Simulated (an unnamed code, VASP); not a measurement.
**Cu: VASP beside the unnamed code**

The input INCAR:

```
PREC = Accurate
ENCUT = 600
EDIFF = 1E-6
ISMEAR = -1
SIGMA = 0.05
LREAL = F
LASPH = T
NELM = 100
ALGO = Normal
ISIF = 3
LWAVE = F
LCHARG = F
GGA = PS
IVDW = 12
IBRION = 2
NSW = 80
EDIFFG = -0.03
```

Contents of KPOINTS:

```
regular mesh
0
Gamma
  11 11 3
```

POSCAR

```
Cu
1.0
    2.5307600000      0.0000000000      0.0000000000
   -1.2653800000      2.1917100000      0.0000000000
    0.0000000000      0.0000000000      8.2618200000
Cu
4
Direct
    0.0000000000      0.0000000000      0.0000000000
    0.3333333333      0.6666666667      0.2500000000
    0.0000000000      0.0000000000      0.5000000000
    0.6666666667      0.3333333333      0.7500000000
```

Input for the unnamed code:

```yaml
crystal:
  lattice:
    - [2.53076, 0.0, 0.0]
    - [-1.26538, 2.19171, 0.0]
    - [0.0, 0.0, 8.26182]
  atoms:
    - { symbol: Cu, position: [0.0, 0.0, 0.0] }
    - { symbol: Cu, position: [0.3333333333333333, 0.6666666666666666, 0.25] }
    - { symbol: Cu, position: [0.0, 0.0, 0.5] }
    - { symbol: Cu, position: [0.6666666666666666, 0.3333333333333333, 0.75] }
basis:
  ecutwfc: 421.77648681281397
kpoints:
  mp_grid:
    grid: [11, 11, 3]
hamiltonian:
  xc: pbesol
  dispersion: d3bj
scf:
  occupations:
    method: fermi_dirac
    width: 0.05
relax:
  f_tol: 0.03
  cell: {}
```

Alike in both runs: task relaxation of cell and atoms; functional PBEsol; dispersion D3(BJ); k mesh 11 × 11 × 3; occupations fermi-dirac, width 0.05 eV; no spin polarisation.

|  | VASP | unnamed code |
| --- | --- | --- |
| version | VASP 6.6.1 | unnamed code |
| potentials or method | VASP PAW PBE potentials, release 64 (Cu), cutoff 600 eV | plane waves, PAW |
| valence electrons in the cell | 44 | 76 |

VASP gave:

- relaxed volume (Å³/atom): 10.86
- relaxed length of the cell vector where the two differ most in proportion (Å): 8.156

What did the unnamed code give for the same quantities?

Relaxed volume (Å³/atom): 10.80; relaxed length of the cell vector where the two differ most in proportion (Å): 8.138.

VASP's potentials were made for PBE, not for PBEsol. VASP's potentials hold 44 valence electrons a cell and the unnamed code's 76, so a difference there can come from the potentials and not from the codes.
